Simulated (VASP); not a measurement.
Here is a VASP 6.6.1 calculation.

File INCAR:

```
SYSTEM = GaP
PREC = Accurate
ENCUT = 400
EDIFF = 1E-6
ISMEAR = 0
SIGMA = 0.05
LREAL = .FALSE.
LASPH = .TRUE.
NELM = 120
ALGO = Normal
ISIF = 2
LWAVE = .FALSE.
LCHARG = .TRUE.
LDIPOL = .TRUE.
IDIPOL = 3
DIPOL = 0.5 0.5 0.360
GGA = PE
IVDW = 12
LELF = .TRUE.
LVHAR = .TRUE.
LVACPOTAV = .TRUE.
NBANDS = 26
GGA_COMPAT = .FALSE.
NELMDL = -8
```

KPOINTS

```
regular mesh
0
G
  9 9 1
  0 0 0
```

File POSCAR:

```
GaP
1.0
    3.8812078748      0.0000000000      0.0000000000
   -1.9406039374      3.3612246170      0.0000000000
    0.0000000000      0.0000000000     18.2936109799
Ga P
2 2
Direct
    0.3333333333      0.6666666667      0.2676784532
    1.1111111111     -0.1111111111      0.4730400679
    0.6666666667      0.3333333333      0.2459875202
    0.7777777778      0.2222222222      0.4513491349
```

Potentials or basis: VASP PAW PBE potentials, release 64 (Ga_d, P).

Launch:

```sh
$ cat potpaw_PBE.64/Ga_d/POTCAR potpaw_PBE.64/P/POTCAR > POTCAR
$ mpirun -np 1 vasp_std > vasp.out
```

Task: Predict the dispersion energy per atom.

Result: -0.187 eV.

Task: What does it give for the band gap on the k mesh?

Result: 0.84 eV (least direct gap 1.06 eV).

Forces in eV/Å, atoms in the order of the input:
```
Ga   0.047 -0.027  0.021
Ga  -0.061  0.035  0.109
P   -0.138  0.080 -0.151
P    0.152 -0.088  0.021
```

Caveat: the cell differs from its parent crystal (layers slid over each other).

The PBE+D3(BJ) single point behind this (4 atoms in its input) took 3.7 min of wall time on one MPI rank of Intel Xeon 8481C. The host was shared with other jobs, which can slow a run.
